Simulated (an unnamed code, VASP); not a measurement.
One calculation of MnSb, two programs

The input INCAR:

```
PREC     = Accurate       # precision mode
ENCUT    = 520            # plane-wave cutoff, eV
EDIFF    = 1E-6           # SCF threshold, eV
ISMEAR   = -1             # smearing method
SIGMA    = 0.1            # smearing width, eV
LREAL    = F              # projectors in reciprocal space
LASPH    = T              # aspherical terms in the spheres
NELM     = 150            # most SCF steps
ALGO     = Normal         # electronic algorithm
ISIF     = 2              # what is computed and relaxed
LWAVE    = F              # write WAVECAR
LCHARG   = F              # write CHGCAR
ISPIN    = 2              # spin polarisation
MAGMOM   = 4 4 0 0        # initial moments
LORBIT   = 11             # projections on sites
LMAXMIX  = 4              # l up to which the mixer works
GGA      = PS             # functional
NBANDS   = 30             # bands
```

KPOINTS

```
Automatic mesh
0
Gamma
  9 9 6
```

File POSCAR:

```
MnSb
1.0
    4.1500000000      0.0000000000      0.0000000000
   -2.0750000000      3.5940054257      0.0000000000
    0.0000000000      0.0000000000      5.7800000000
Mn Sb
2 2
Direct
    0.0000000000      0.0000000000      0.0000000000
    0.0000000000      0.0000000000      0.5000000000
    0.3333333333      0.6666666667      0.2500000000
    0.6666666667      0.3333333333      0.7500000000
```

Input for the unnamed code:

```yaml
crystal:
  lattice:
    - [4.15, 0.0, 0.0]
    - [-2.075, 3.5940054257, 0.0]
    - [0.0, 0.0, 5.78]
  atoms:
    - { symbol: Mn, position: [0.0, 0.0, 0.0], spin: 4.0 }
    - { symbol: Mn, position: [0.0, 0.0, 0.5], spin: 4.0 }
    - { symbol: Sb, position: [0.3333333333, 0.6666666667, 0.25] }
    - { symbol: Sb, position: [0.6666666667, 0.3333333333, 0.75] }
magnetization:
  spin_polarized: true
kpoints:
  mp_grid: { grid: [9, 9, 6] }
scf:
  occupations: { method: fermi_dirac, width: 0.1 }
  lower_state_search: "off"
hamiltonian:
  xc: pbesol
  pseudopotentials: { kind: all_electron, lapw: { basis_error: 0.001 } }
output:
  forces: true
  stress: true
  eigenvalues: false
  populations: true
```

Alike in both runs: task single point; functional PBEsol; k mesh 9 × 9 × 6; occupations fermi-dirac, width 0.1 eV; collinear spin.

|  | VASP | unnamed code |
| --- | --- | --- |
| version | VASP 6.6.1 | unnamed code |
| potentials or method | VASP PAW PBE potentials, release 64 (Mn_pv, Sb), cutoff 520 eV | all-electron LAPW, scalar-relativistic |

|  | VASP | unnamed code | unnamed code less VASP |
| --- | --- | --- | --- |
| pressure (GPa) | -7.1 | -7.2 | -0.05 |
| traceless stress, the component that is largest in VASP (GPa) | -0.76 | -0.77 | -0.012 |
| net moment per atom (μB) | 1.66 | 1.67 | +0.002 |
| size of the moment on the site where the two differ most (μB) | 3.37 | 3.47 | +0.098 |

VASP's potentials were made for PBE, not for PBEsol. Site moments also hang on the region over which each program counts them. The unnamed code ran all-electron here, and VASP with PAW potentials.

Neither program's run includes spin-orbit coupling.

Run times:

|  | unnamed code | VASP |
| --- | --- | --- |
| wall time | 40 s | not given |
| run on | 2 threads | 1 core |
| processor | Intel Xeon Platinum 8488C (Sapphire Rapids) | AMD EPYC 9R14 (Zen 4) |
| launch command | `dft run input.yaml --threads 2 --pin off --max-ram 6144MiB --backend cpu --events-out ev --progress --plain --runs-dir out` | `mpirun -np 1 vasp_std > vasp.out` |

Each time is that of a single run on a shared host, so it is rough. A time includes anything else that the run computed. The unnamed code was a development build. These times show the scale of the cost.
